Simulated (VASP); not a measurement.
Wanted: the native input for a VASP 6.6.1 run.

```yaml
Task: single point
Functional: PBE
Potentials_or_basis: VASP PAW PBE potentials, release 64 (B, Ir)
Cutoff: 500 eV
k_mesh: 4 × 4 × 4
Occupations: gaussian, width 0.1 eV
Spin: no spin polarisation
Dipole_correction: no
Further_INCAR_settings: ALGO = Normal; EDIFF = 1e-06; NBANDS = 28
```

The structure of BIr4 lies in POSCAR:

```
BIr4
1.0
    4.0873841097      0.0000000000      0.0000000000
    0.0000000000      4.0873841097      0.0000000000
    0.0000000000      0.0000000000      4.0873841097
B Ir
1 4
Direct
    0.0000000000      0.0000000000      0.0000000000
    0.5000000000      0.0000000000      0.0000000000
    0.0000000000      0.5000000000      0.0000000000
    0.0000000000      0.0000000000      0.5000000000
    0.5000000000      0.5000000000      0.5000000000
```

The cell was generated, and may not be a known phase.

One way to write it, as run:

INCAR

```
PREC = Accurate
ENCUT = 500
EDIFF = 1E-6
ISMEAR = 0
SIGMA = 0.1
LREAL = F
LASPH = T
NELM = 120
ALGO = Normal
ISIF = 2
LWAVE = F
LCHARG = F
GGA = PE
NBANDS = 28
GGA_COMPAT = F
```

KPOINTS

```
regular mesh
0
Gamma
  4 4 4
```

Potentials or basis: VASP PAW PBE potentials, release 64 (B, Ir).

Command:

```bash
$ cat potpaw_PBE.64/B/POTCAR potpaw_PBE.64/Ir/POTCAR > POTCAR
$ mpirun -np 1 vasp_std > vasp.out
```

Results of the run:

```json
{
 "Pressure": "0.9 GPa",
 "Band gap on the k mesh": "zero (an odd number of electrons rules out a gap without spin polarisation)"
}
```

Caveat: the k points lie up to 0.38 Å⁻¹ apart, too coarse for converged energies and pressures of a metal; spin-orbit coupling is left out, which moves the levels of the heavy elements.

Run time: 23 s on 1 thread of AMD EPYC (Zen 4), on a shared host, peak memory 0.14 GiB.
